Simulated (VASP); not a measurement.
## Y2CdO4: single point with PBE

Crystal: Y2CdO4.

```
Y Cd O
1.0
     5.68711    0.00000    0.00000
     0.00000    5.68711    0.00000
     0.00000    0.00000    3.07548
Y Cd O
2 1 4
Direct
  0.00000 0.50000 0.50000
  0.50000 0.00000 0.50000
  0.00000 0.00000 0.00000
  0.26076 0.26076 0.00000
  0.73924 0.26076 0.00000
  0.73924 0.73924 0.00000
  0.26076 0.73924 0.00000
```

The cell was generated, and may not be a known phase.

```json
{
  "Program": "VASP 6.6.1",
  "Task": "single point",
  "Functional": "PBE",
  "Potentials or basis": "VASP PAW PBE potentials, release 64 (Y_sv, Cd, O)",
  "Cutoff": "600 eV",
  "k mesh": "2 × 2 × 3",
  "Occupations": "gaussian, width 0.15 eV",
  "Spin": "no spin polarisation",
  "Dipole correction": "no",
  "Further INCAR settings": "ALGO = Normal; EDIFF = 1e-06; NBANDS = 38"
}
```

```yaml
Pressure: 0.4 GPa
Largest_force: 0.173 eV/Å
Band_gap_on_the_k_mesh: zero (bands 29 and 30 overlap by 0.09 eV)
```

Forces in eV/Å, atoms in the order of the input:
```
Y    0.000  0.000  0.000
Y    0.000  0.000  0.000
Cd   0.000  0.000  0.000
O    0.122  0.122  0.000
O   -0.122  0.122  0.000
O   -0.122 -0.122  0.000
O    0.122 -0.122  0.000
```

Stress tensor (GPa, compression positive):
```
 0.75  0.00  0.00
 0.00  0.75  0.00
 0.00  0.00 -0.37
```

Levels at points of the mesh, in eV from the Fermi level:
```tsv
k point	band 25	band 26	band 27	band 28	band 29	band 30	band 31	band 32	band 33	band 34
(0.00, 0.00, 0.00)	-2.36	-2.01	-2.01	-1.86	-0.31	-0.11	1.35	2.04	3.29	3.47
(0.50, 0.00, 0.00)	-2.32	-2.32	-2.12	-2.05	-0.68	0.82	0.86	2.68	3.00	4.08
(0.50, 0.50, 0.00)	-2.73	-2.38	-1.86	-1.86	-1.84	1.01	1.01	2.89	3.08	3.08
```

Run time: 63 s on 1 thread of Intel Xeon 8481C (shared host), peak memory 0.26 GiB.

Caveat: the k points lie up to 0.68 Å⁻¹ apart; semilocal functionals underestimate gaps, and a narrow one can read as zero.
